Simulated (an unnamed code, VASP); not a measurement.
**AlRu in VASP and in the unnamed code**

INCAR

```
PREC = Accurate
ENCUT = 520
EDIFF = 1E-7
ISMEAR = 0
SIGMA = 0.15
LREAL = False
LASPH = True
NELM = 100
ALGO = Fast
ISIF = 2
LWAVE = False
LCHARG = False
GGA = PE
NBANDS = 16
```

The input KPOINTS:

```
regular mesh
0
Gamma
  20 20 20
```

File POSCAR:

```
AlRu
1.0
    3.0040847246      0.0000000000      0.0000000000
    0.0000000000      2.8689009120      0.0000000000
    0.0000000000      0.0000000000      3.0040847246
Al Ru
1 1
Direct
    0.0000000000      0.0000000000      0.0000000000
    0.5000000000      0.5000000000      0.5000000000
```

Input for the unnamed code:

```yaml
crystal:
  lattice:
    - [3.0040847246, 0.0, 0.0]
    - [0.0, 2.868900912, 0.0]
    - [0.0, 0.0, 3.0040847246]
  atoms:
    - { symbol: Al, position: [0.0, 0.0, 0.0] }
    - { symbol: Ru, position: [0.5, 0.5, 0.5] }
basis:
  ecutwfc: 420
kpoints:
  mp_grid: { grid: [20, 20, 20] }
hamiltonian:
  xc: pbe
scf:
  occupations: { method: gaussian, width: 0.15 }
output:
  forces: true
  stress: true
  eigenvalues: true
```

Change from the starting cell: strain -0.0450 x Voigt [0, 1, 0, 0, 0, 0], atoms carried along.

Alike in both runs: task single point; functional PBE; k mesh 20 × 20 × 20; occupations gaussian, width 0.15 eV; no spin polarisation.

|  | VASP | unnamed code |
| --- | --- | --- |
| version | VASP 6.6.1 | unnamed code |
| potentials or method | VASP PAW PBE potentials, release 64 (Al, Ru_pv) | scalar-relativistic, plane waves, PAW |
| plane-wave cutoff (eV) | 520 | 420 |
| valence electrons in the cell | 17 | 19 |

VASP gave:

```
gap on the k mesh at the Fermi level (eV)                     : none
pressure (GPa)                                                : 10.6
traceless stress, the component that is largest in VASP (GPa) : 6.15
```

What did the unnamed code give for the same quantities?

gap on the k mesh at the Fermi level (eV): none; pressure (GPa): 10.6; traceless stress, the component that is largest in VASP (GPa): 6.14.

A gap of «none» marks a metal or a gap that the smearing closes. VASP's potentials hold 17 valence electrons a cell and the unnamed code's 19, so a difference there can come from the potentials and not from the codes.

Run times:

|  | VASP | unnamed code |
| --- | --- | --- |
| wall time | not given | 11 s |
| run on | 1 core | 1 thread |
| processor | Intel Xeon 6975P-C (Granite Rapids) | Arm Neoverse V2 |
| launch command | `mpirun -np 1 vasp_std > vasp.out` | `dft run input.yaml --threads 1 --pin off --max-ram 2560MiB --backend cpu --events-out ev --progress --plain --runs-dir out` |

Each time is that of a single run on a shared host, so it is rough. A time includes anything else that the run computed. The unnamed code was a development build. These times show the scale of the cost.
